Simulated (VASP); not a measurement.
# MgZn3O4: single point with PBE

The system is MgZn3O4.

```xyz
8
Lattice="3.0461 -4.3099 0.0000 3.0461 4.3099 0.0000 0.0000 0.0000 3.0540" Properties=species:S:1:pos:R:3 pbc="T T T"
Mg    3.0461    0.0000    1.5270
Zn    1.5230    2.1550    0.0000
Zn    0.0000    0.0000    1.5270
Zn    1.5230   -2.1550    0.0000
O     4.5388    0.0000    0.0000
O     3.0461   -2.1377    1.5270
O     3.0461    2.1377    1.5270
O     1.5533    0.0000    0.0000
```

```
Program                : VASP 6.6.1
Task                   : single point
Functional             : PBE
Potentials or basis    : VASP PAW PBE potentials, release 64 (Mg, Zn, O)
Cutoff                 : 600 eV
k mesh                 : 6 × 6 × 10
Occupations            : gaussian, width 0.02 eV
Spin                   : no spin polarisation
Dipole correction      : no
Further INCAR settings : ALGO = Normal; EDIFF = 1e-06; NBANDS = 41
```

```
Pressure               : 0.2 GPa
Largest force          : 0.060 eV/Å
Band gap on the k mesh : 1.16 eV
```

Forces on the atoms (eV/Å):
```
Mg   0.000  0.000  0.000
Zn   0.000  0.000  0.000
Zn   0.000  0.000  0.000
Zn   0.000  0.000  0.000
O   -0.060  0.000  0.000
O    0.000  0.039  0.000
O    0.000 -0.039  0.000
O    0.060  0.000  0.000
```

Levels at points of the mesh, in eV from the valence-band top:
| k point | band 27 | band 28 | band 29 | band 30 | band 31 | band 32 | band 33 | band 34 | band 35 | band 36 |
| --- | --- | --- | --- | --- | --- | --- | --- | --- | --- | --- |
| (0.00, 0.00, 0.00) | -1.20 | -0.74 | -0.72 | -0.07 | 0.00 | 1.16 | 4.91 | 5.50 | 5.72 | 8.87 |
| (0.50, 0.00, 0.00) | -1.19 | -0.86 | -0.84 | -0.56 | -0.55 | 3.98 | 4.17 | 6.27 | 7.33 | 9.34 |
| (0.50, 0.50, 0.00) | -1.82 | -1.60 | -1.58 | -0.88 | -0.13 | 4.76 | 4.93 | 6.75 | 7.15 | 9.64 |
| (0.00, 0.00, 0.50) | -2.25 | -2.10 | -2.06 | -0.77 | -0.12 | 6.28 | 6.68 | 6.71 | 8.00 | 9.40 |
| (0.50, 0.00, 0.50) | -1.77 | -1.66 | -1.28 | -1.20 | -1.13 | 6.09 | 6.22 | 6.32 | 7.83 | 8.64 |
| (0.50, 0.50, 0.50) | -2.50 | -0.73 | -0.61 | -0.07 | 0.00 | 4.05 | 5.51 | 5.53 | 5.69 | 8.85 |

It took 6.6 min on 1 thread of Oxide Virtual Turin-like Processor, on a shared host, peak memory 0.35 GiB.
